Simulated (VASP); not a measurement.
The system is TcAu.

```
Au Tc
1.0
     3.96000    0.00000    0.00000
     0.00000    3.96000    0.00000
     0.00000    0.00000    3.96000
Au Tc
2 2
Cartesian
  0.0000 0.0000 0.0000
  0.0000 1.9800 1.9800
  1.9800 0.0000 1.9800
  1.9800 1.9800 0.0000
```

| Property | Result |
| --- | --- |
| Program | VASP 6.6.1 |
| Task | relaxation of volume and atoms at fixed shape |
| Functional | LDA |
| Potentials or basis | VASP PAW LDA potentials, release 64 (Au, Tc_pv) |
| Cutoff | 500 eV |
| k mesh | 5 × 5 × 5 |
| Occupations | fermi-dirac, width 0.1 eV |
| Spin | no spin polarisation |

At the start: pressure -8.4 GPa; volume 15.52 Å³/atom.

Q: How do energy, volume and symmetry change on relaxing?

A: Over 4 steps the energy falls by 13.9 meV/atom and the volume is 15.01 Å³/atom (-3.3 %); space group P4/mmm (No. 123, to 0.1 Å) before and after.

Step by step:
```csv
step,energy change (eV),largest force (eV/Å),pressure (GPa),volume (Å³)
1,0.0000,0.0000,-8.38,62.10
2,0.3557,0.0000,28.98,55.08
3,-0.0557,0.0000,-0.30,60.11
4,-0.0557,0.0000,-0.04,60.05
```

Final structure:
```xyz
4
Lattice="3.9159 0.0000 0.0000 0.0000 3.9159 0.0000 0.0000 0.0000 3.9159" Properties=species:S:1:pos:R:3 pbc="T T T"
Au    0.0000    0.0000    0.0000
Au    0.0000    1.9579    1.9579
Tc    1.9579    3.9159    1.9579
Tc    1.9579    1.9579    0.0000
```

The LDA cell relaxation behind this (4 atoms in its input) took 2.3 min (wall time) on one MPI rank of Intel Xeon 8481C. The command was `mpirun -np 1 vasp_std > vasp.out`. The host was shared with other jobs, which can slow a run.
